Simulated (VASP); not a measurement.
# Y (Fd-3m) in VASP: notebook

Runs on Y. Level: PBE. Tasks: single point.

Everything below comes from runs of VASP 6.6.1. Logs are shortened: lines on timing, memory, paths and dates and some standing lists are left out, and cuts for length are marked.

### Step 1. The cell of the first run

It takes space group Fd-3m (No. 227, cubic). Conventional cell: a = 7.050 Å, b = 7.050 Å, c = 7.050 Å, α = 90.00°, β = 90.00°, γ = 90.00°. Within 4.0 Å of Y (site symmetry -43m) lie 4 Y at 3.05 Å.

This isn't the form of Y at room conditions, which is hcp.

### Step 2. Single point, PBE, collinear spin

Contents of INCAR:

```
SYSTEM = Y
  PREC = Accurate
  ENCUT = 520
  EDIFF = 1E-7
  ISMEAR = -1
  SIGMA = 0.05
  LREAL = .FALSE.
  LASPH = .TRUE.
  NELM = 150
  ALGO = Normal
  ISIF = 2
  LWAVE = .FALSE.
  LCHARG = .FALSE.
  ISPIN = 2
  MAGMOM = 1 1
  LORBIT = 11
  LMAXMIX = 4
  GGA = PE
  NBANDS = 22
```

Contents of KPOINTS:

```
Automatic mesh
0
G
  13 13 13
  0 0 0
```

Contents of POSCAR:

```
Y
1.0
    0.0000000000      3.5250842758      3.5250842758
    3.5250842758      0.0000000000      3.5250842758
    3.5250842758      3.5250842758      0.0000000000
Y
2
Direct
    0.1250000000      0.1250000000      0.1250000000
    0.8750000000      0.8750000000      0.8750000000
```

Potentials or basis: VASP PAW PBE potentials, release 64 (Y_sv).

Launch:

```console
> cat potpaw_PBE.64/Y_sv/POTCAR > POTCAR
> mpirun -np 1 vasp_std > vasp.out
```

OUTCAR:

```text
SYSTEM = Y
   PREC = Accurate
   ENCUT = 520
   EDIFF = 1E-7
   ISMEAR = -1
   LREAL = .FALSE.
   LASPH = .TRUE.
   NELM = 150
   ISIF = 2
   ISPIN = 2
   LORBIT = 11
   GGA = PE

 ion  position               nearest neighbor table
   1  0.125  0.125  0.125-   2 3.05   2 3.05   2 3.05   2 3.05
   2  0.875  0.875  0.875-   1 3.05   1 3.05   1 3.05   1 3.05

  LATTYP: Found a face centered cubic cell.
 ALAT       =     7.0501685516

  Lattice vectors:

 A1 = (   0.0000000000,   3.5250842758,   3.5250842758)
 A2 = (   3.5250842758,   0.0000000000,   3.5250842758)
 A3 = (   3.5250842758,   3.5250842758,   0.0000000000)

Analysis of symmetry for initial positions (statically):
=====================================================================
 Subroutine PRICEL returns:
 Original cell was already a primitive cell.

 Routine SETGRP: Setting up the symmetry group for a
 face centered cubic supercell.

 Subroutine GETGRP returns: Found 48 space group operations
 (whereof 12 operations were pure point group operations)
 out of a pool of 48 trial point group operations.

The static configuration has the point symmetry D_3d.
 The point group associated with its full space group is O_h .

Analysis of symmetry for dynamics (positions and initial velocities):
=====================================================================
 Subroutine PRICEL returns:
 Original cell was already a primitive cell.

 Routine SETGRP: Setting up the symmetry group for a
 face centered cubic supercell.

 Subroutine GETGRP returns: Found 48 space group operations
 (whereof 12 operations were pure point group operations)
 out of a pool of 48 trial point group operations.

The dynamic configuration has the point symmetry D_3d.
 The point group associated with its full space group is O_h .

Analysis of structural, dynamic, and magnetic symmetry:
=====================================================================
 Subroutine PRICEL returns:
 Original cell was already a primitive cell.

 Routine SETGRP: Setting up the symmetry group for a
 face centered cubic supercell.

 Subroutine GETGRP returns: Found 48 space group operations
 (whereof 12 operations were pure point group operations)
 out of a pool of 48 trial point group operations.

The overall configuration has the point symmetry D_3d.
 The point group associated with its full space group is O_h .

 Subroutine INISYM returns: Found 48 space group operations
 (whereof 12 operations are pure point group operations),
 and found     1 'primitive' translations

----------------------------------------------------------------------------------------

                                     Primitive cell

  volume of cell :      87.6069

  direct lattice vectors                    reciprocal lattice vectors
     0.000000000  3.525084276  3.525084276    -0.141840581  0.141840581  0.141840581
     3.525084276  0.000000000  3.525084276     0.141840581 -0.141840581  0.141840581
     3.525084276  3.525084276  0.000000000     0.141840581  0.141840581 -0.141840581

  length of vectors
     4.985221991  4.985221991  4.985221991     0.245675092  0.245675092  0.245675092

  position of ions in fractional coordinates (direct lattice)
     0.125000000  0.125000000  0.125000000
     0.875000000  0.875000000  0.875000000

  ion indices of the primitive-cell ions
   primitive index   ion index
                 1           1
                 2           2

----------------------------------------------------------------------------------------

 KPOINTS: Automatic mesh

Automatic generation of k-mesh.
 Grid dimensions read from file:
 generate k-points for:   13   13   13

 Generating k-lattice:

  Cartesian coordinates                     Fractional coordinates (reciprocal lattice)
    -0.010910814  0.010910814  0.010910814     0.076923077  0.000000000  0.000000000
     0.010910814 -0.010910814  0.010910814     0.000000000  0.076923077  0.000000000
     0.010910814  0.010910814 -0.010910814     0.000000000  0.000000000  0.076923077

  Length of vectors
     0.018898084  0.018898084  0.018898084

  Shift w.r.t. Gamma in fractional coordinates (k-lattice)
     0.000000000  0.000000000  0.000000000

 Subroutine IBZKPT returns following result:
 ===========================================

 Found     84 irreducible k-points:

 Following reciprocal coordinates:
            Coordinates               Weight
  0.000000  0.000000  0.000000      1.000000
  0.076923  0.000000  0.000000      8.000000
  0.153846  0.000000  0.000000      8.000000
  0.230769  0.000000  0.000000      8.000000
  0.307692  0.000000  0.000000      8.000000
  0.384615  0.000000  0.000000      8.000000
[... 16 lines left out ...]
  0.384615  0.153846  0.000000     24.000000
  0.461538  0.153846  0.000000     24.000000
 [... further k-points ...]
   k-points           NKPTS =     84   k-points in BZ     NKDIM =     84   number of bands    NBANDS=     22
   number of dos      NEDOS =    301   number of ions     NIONS =      2
   total plane-waves  NPLWV =  64000
   dimension x,y,z NGX =    40 NGY =   40 NGZ =   40
   dimension x,y,z NGXF=    80 NGYF=   80 NGZF=   80
   ions per type =               2
   NGX,Y,Z   is equivalent  to a cutoff of  13.34, 13.34, 13.34 a.u.
   NGXF,Y,Z  is equivalent  to a cutoff of  26.68, 26.68, 26.68 a.u.
 SYSTEM =  Y
   PREC   = accura    normal or accurate (medium, high low for compatibility)
   ISTART =      0    job   : 0-new  1-cont  2-samecut
   ICHARG =      2    charge: 1-file 2-atom 10-const
   ISPIN  =      2    spin polarized calculation?
   LNONCOLLINEAR =      F non collinear calculations
   LSORBIT =      F    spin-orbit coupling
   LASPH  =      T    aspherical Exc in radial PAW
   ENCUT  =  520.0 eV  38.22 Ry    6.18 a.u.   9.27  9.27  9.27*2*pi/ulx,y,z
   NELM   =    150;   NELMIN=  2; NELMDL= -5     # of ELM steps
   EDIFF  = 0.1E-06   stopping-criterion for ELM
   LREAL  =      F    real-space projection
   EDIFFG = 0.1E-05   stopping-criterion for IOM
   NSW    =      0    number of steps for IOM
   IBRION =     -1    ionic relax: 0-MD 1-quasi-New 2-CG
   NFREE  =      0    steps in history (QN), initial steepest desc. (CG)
   ISIF   =      2    stress and relaxation
   ISYM   =      2    0-nonsym 1-usesym 2-fastsym
   POTIM  = 0.5000    time-step for ionic-motion
   TEBEG  =    0.0;   TEEND  =   0.0 temperature during run
   PSTRESS=    0.0 pullay stress
   NELECT =      22.0000    total number of electrons
   NUPDOWN=      -1.0000    fix difference up-down
   EMIN   =  10.00;   EMAX   =-10.00  energy-range for DOS
   EFERMI =   0.00;   METHOD = LEGACY
   ISMEAR =    -1;   SIGMA  =   0.05  broadening in eV -4-tet -1-fermi 0-gaus
   EFERMI_NEDOS =   21; number of points for ismear=-14 and -15
   IALGO  =     38    algorithm
   IMIX   =      4    mixing-type and parameters
     AMIX     =   0.40;   BMIX     =  1.00
     AMIX_MAG =   1.60;   BMIX_MAG =  1.00
  volume/ion in A,a.u.               =      43.80       295.60
  Fermi-wavevector in a.u.,A,eV,Ry     =   1.032848  1.951799 14.514342  1.066774
  Thomas-Fermi vector in A             =   2.167065
   LORBIT       =     11    0 simple, 1 ext, 2 COOP (PROOUT), +10 PAW based schemes
   GGA     = PE    functional components
   LHFCALC =     F    Hartree Fock is set to
   AEXX    =    0.0000 exact exchange contribution
   IVDW    =     0    specifies the selected vdW correction
   LEPSILON=     F    determine dielectric tensor
   LRPA    =     F    only Hartree local field effects (RPA)
 spin polarized calculation
  energy-cutoff  :      520.00
  volume of cell :       87.61
 maximum number of plane-waves:      2397
 NGX is ok and might be reduce to    40

 number of electron      22.0000001 magnetization       0.0001244

 Free energy of the ion-electron system (eV)
  ---------------------------------------------------
  ext. energy  EPLUGINS =         0.00000000
  ---------------------------------------------------
  free energy    TOTEN  =        -8.92216603 eV

  energy without entropy =       -8.88470123  energy(sigma->0) =       -8.90343363

 E-fermi :   1.3515     XC(G=0):  -8.1695

 val. band max:        1.3448703955   @ k =   0.3077   0.0769   0.0000
 cond. band min:       1.3635201524   @ k =   0.0769   0.0769   0.0000
 fundamental gap:      0.0186497569
 Fermi energy:         1.3515152566

 spin component 1

 k-point     1 :       0.0000    0.0000    0.0000
  band No.  band energies     occupation
      1     -41.9741      1.00000
      2     -41.7019      1.00000
      3     -22.1640      1.00000
      4     -22.1640      1.00000
      5     -22.1640      1.00000
      6     -21.5733      1.00000
[... 14 lines left out ...]
     21       9.1158      0.00000
     22       9.8330      0.00000
[... 552 lines left out ...]
  band No.  band energies     occupation
      1     -41.9041      1.00000
      2     -41.7736      1.00000
      3     -22.2681      1.00000
      4     -22.2463      1.00000
      5     -22.0862      1.00000
      6     -21.6592      1.00000
[... 14 lines left out ...]
     21       7.8966      0.00000
     22       7.9533      0.00000

 [... further k-points ...]

 spin component 2

 k-point     1 :       0.0000    0.0000    0.0000
  band No.  band energies     occupation
      1     -41.9741      1.00000
      2     -41.7019      1.00000
      3     -22.1639      1.00000
      4     -22.1639      1.00000
      5     -22.1639      1.00000
      6     -21.5732      1.00000
[... 14 lines left out ...]
     21       9.1158      0.00000
     22       9.8330      0.00000
[... 552 lines left out ...]
  band No.  band energies     occupation
      1     -41.9041      1.00000
      2     -41.7736      1.00000
      3     -22.2681      1.00000
      4     -22.2463      1.00000
      5     -22.0862      1.00000
      6     -21.6591      1.00000
[... 14 lines left out ...]
     21       7.8966      0.00000
     22       7.9533      0.00000

 [... further k-points ...]

------------------------ aborting loop because EDIFF is reached ----------------------------------------

  FORCE on cell =-STRESS in cart. coord.  units (eV):
  Direction    XX          YY          ZZ          XY          YZ          ZX
  --------------------------------------------------------------------------------------
  -------------------------------------------------------------------------------------
  Total       -0.0143850     -0.0143850     -0.0143850      0.0000000      0.0000000     -0.0000000
  in kB       -0.2630767     -0.2630767     -0.2630767      0.0000000      0.0000000     -0.0000000
  external PRESSURE =      -0.2630767 kB  Pullay stress =       0.0000000 kB

 VOLUME and BASIS-vectors are now :
 -----------------------------------------------------------------------------
  energy-cutoff  :      520.00
  volume of cell :       87.61
      direct lattice vectors                 reciprocal lattice vectors
     0.000000000  3.525084276  3.525084276    -0.141840581  0.141840581  0.141840581
     3.525084276  0.000000000  3.525084276     0.141840581 -0.141840581  0.141840581
     3.525084276  3.525084276  0.000000000     0.141840581  0.141840581 -0.141840581

 POSITION                                       TOTAL-FORCE (eV/Angst)
 -----------------------------------------------------------------------------------
      0.88127      0.88127      0.88127        -0.000000     -0.000000     -0.000000
      6.16890      6.16890      6.16890         0.000000      0.000000      0.000000
 -----------------------------------------------------------------------------------
    total drift:                                0.000000      0.000000     -0.000000

  FREE ENERGIE OF THE ION-ELECTRON SYSTEM (eV)
  ---------------------------------------------------
  free  energy   TOTEN  =        -8.9221660341 eV

  energy  without entropy=       -8.8847012296  energy(sigma->0) =       -8.90343363

 total charge

# of ion       s       p       d       f       tot
--------------------------------------------------
    1        2.320   6.043   1.097   0.010   9.470
    2        2.320   6.043   1.097   0.010   9.470
--------------------------------------------------
tot          4.639  12.085   2.194   0.021  18.939

 magnetization (x)

# of ion       s       p       d       f       tot
--------------------------------------------------
    1        0.000   0.000   0.000   0.000   0.000
    2        0.000   0.000   0.000   0.000   0.000
--------------------------------------------------
tot          0.000   0.000   0.000   0.000   0.000
```

Wall time 14 min (1 thread of Intel Xeon 8259CL, shared host); peak memory 0.46 GiB.

Results:

* Free energy: -8.9222 eV
* Pressure: 0.0 GPa
* Band gap on the k mesh: zero (filled and empty bands overlap)
* Net moment: 0.00 μB per cell
* Valence electrons inside the program's atomic spheres: Y 9.47

### Step 3. Single point, PBE, collinear spin (45.56 Å³/atom)

This run uses another cell than the first one, of 45.56 Å³/atom.

Contents of INCAR:

```
PREC = Accurate
ENCUT = 520
EDIFF = 1E-7
ISMEAR = -1
SIGMA = 0.05
LREAL = False
LASPH = True
NELM = 150
ALGO = Normal
ISIF = 2
LWAVE = False
LCHARG = False
ISPIN = 2
MAGMOM = 1 1
LORBIT = 11
LMAXMIX = 4
GGA = PE
NBANDS = 22
```

Contents of KPOINTS:

```
Automatic mesh
0
Gamma
  13 13 13
```

Contents of POSCAR:

```
Y
1.0
    0.0000000000      3.5714722833      3.5714722833
    3.5714722833      0.0000000000      3.5714722833
    3.5714722833      3.5714722833      0.0000000000
Y
2
Direct
    0.1250000000      0.1250000000      0.1250000000
    0.8750000000      0.8750000000      0.8750000000
```

Potentials or basis: VASP PAW PBE potentials, release 64 (Y_sv).

Launch:

```console
> cat potpaw_PBE.64/Y_sv/POTCAR > POTCAR
> mpirun -np 1 vasp_std > vasp.out
```

Run time: 14 min. Hardware: 1 thread of Intel Xeon 8259CL, shared host; peak memory 0.47 GiB.

It converged, with:

- Free energy: -8.9185 eV
- Pressure: -0.3 GPa
- Band gap on the k mesh: zero (filled and empty bands overlap)
- Net moment: 0.00 μB per cell
- Valence electrons inside the program's atomic spheres: Y 9.43

Levels at points of the mesh, in eV from the Fermi level:
Spin up:
```tsv
k point	band 7	band 8	band 9	band 10	band 11	band 12	band 13	band 14	band 15	band 16
(0.00, 0.00, 0.00)	-23.00	-23.00	-3.62	-0.01	-0.01	0.41	0.41	0.41	1.90	1.90
```
Spin down:
| k point | band 8 | band 9 | band 10 | band 11 | band 12 | band 13 | band 14 | band 15 |
| --- | --- | --- | --- | --- | --- | --- | --- | --- |
| (0.00, 0.00, 0.00) | -23.00 | -3.62 | -0.01 | -0.01 | 0.41 | 0.41 | 0.41 | 1.90 |

### Step 4. Single point, PBE, collinear spin (47.31 Å³/atom)

This run uses another cell than the first one, of 47.31 Å³/atom.

Contents of INCAR:

```
PREC = Accurate
ENCUT = 520
EDIFF = 1E-6
ISMEAR = -1
SIGMA = 0.05
LREAL = F
LASPH = T
NELM = 150
ALGO = Normal
ISIF = 2
LWAVE = F
LCHARG = F
ISPIN = 2
MAGMOM = 1 1
LORBIT = 11
LMAXMIX = 4
GGA = PE
NBANDS = 22
```

Contents of KPOINTS:

```
Automatic mesh
0
Gamma
  9 9 9
```

Contents of POSCAR:

```
Y
1.0
    0.0000000000      3.6166855947      3.6166855947
    3.6166855947      0.0000000000      3.6166855947
    3.6166855947      3.6166855947      0.0000000000
Y
2
Direct
    0.1250000000      0.1250000000      0.1250000000
    0.8750000000      0.8750000000      0.8750000000
```

Launch:

```console
> cat potpaw_PBE.64/Y_sv/POTCAR > POTCAR
> mpirun -np 1 vasp_std > vasp.out
```

Wall time 4.2 min (1 thread of Intel Xeon Platinum 8488C (Sapphire Rapids), shared host); peak memory 0.36 GiB.

Results (log left out):

```
Free energy                                           : -8.9127 eV
Pressure                                              : -0.5 GPa
Band gap on the k mesh                                : zero (filled and empty bands overlap)
Net moment                                            : 0.00 μB per cell
Valence electrons inside the program's atomic spheres : Y 9.40
```

Levels at points of the mesh, in eV from the Fermi level:
Spin up:
| k point | band 7 | band 8 | band 9 | band 10 | band 11 | band 12 | band 13 | band 14 | band 15 | band 16 |
| --- | --- | --- | --- | --- | --- | --- | --- | --- | --- | --- |
| (0.00, 0.00, 0.00) | -23.07 | -23.07 | -3.57 | 0.04 | 0.04 | 0.39 | 0.39 | 0.39 | 1.85 | 1.85 |
Spin down:
```csv
k point,band 9,band 10,band 11,band 12,band 13,band 14
"(0.00, 0.00, 0.00)",-3.57,0.04,0.04,0.39,0.39,0.39
```

### Step 5. Single point, PBE, collinear spin (49.06 Å³/atom)

This run uses another cell than the first one, of 49.06 Å³/atom.

Contents of INCAR:

```
PREC     = Accurate       # precision mode
ENCUT    = 520            # plane-wave cutoff, eV
EDIFF    = 1E-6           # SCF threshold, eV
ISMEAR   = -1             # smearing method
SIGMA    = 0.05           # smearing width, eV
LREAL    = F              # projectors in reciprocal space
LASPH    = T              # aspherical terms in the spheres
NELM     = 150            # most SCF steps
ALGO     = Normal         # electronic algorithm
ISIF     = 2              # what is computed and relaxed
LWAVE    = F              # write WAVECAR
LCHARG   = F              # write CHGCAR
ISPIN    = 2              # spin polarisation
MAGMOM   = 1 1            # initial moments
LORBIT   = 11             # projections on sites
LMAXMIX  = 4              # l up to which the mixer works
GGA      = PE             # functional
NBANDS   = 22             # bands
```

Contents of KPOINTS:

```
regular mesh
0
Gamma
  9 9 9
```

Contents of POSCAR:

```
Y
1.0
    0.0000000000      3.6607958639      3.6607958639
    3.6607958639      0.0000000000      3.6607958639
    3.6607958639      3.6607958639      0.0000000000
Y
2
Direct
    0.1250000000      0.1250000000      0.1250000000
    0.8750000000      0.8750000000      0.8750000000
```

Launch:

```console
> cat potpaw_PBE.64/Y_sv/POTCAR > POTCAR
> mpirun -np 1 vasp_std > vasp.out
```

Wall time 4.9 min (1 thread of Intel Xeon Platinum 8488C (Sapphire Rapids), shared host); peak memory 0.35 GiB.

It converged, with:

| Item | Value |
| --- | --- |
| Free energy | -8.8999 eV |
| Pressure | -0.6 GPa |
| Band gap on the k mesh | zero (filled and empty bands overlap) |
| Net moment | 0.00 μB per cell |
| Valence electrons inside the program's atomic spheres | Y 9.37 |

Levels at points of the mesh, in eV from the Fermi level:
Spin up:
```tsv
k point	band 8	band 9	band 10	band 11	band 12	band 13	band 14	band 15
(0.00, 0.00, 0.00)	-23.14	-3.53	0.07	0.07	0.37	0.37	0.37	1.79
```
Spin down:
```csv
k point,band 7,band 8,band 9,band 10,band 11,band 12,band 13,band 14,band 15,band 16
"(0.00, 0.00, 0.00)",-23.13,-23.13,-3.53,0.07,0.07,0.37,0.37,0.37,1.79,1.79
```

(Part 1 of 2 ends here.)

The gap in the log of VASP goes by the Fermi energy; the results here count the filled bands.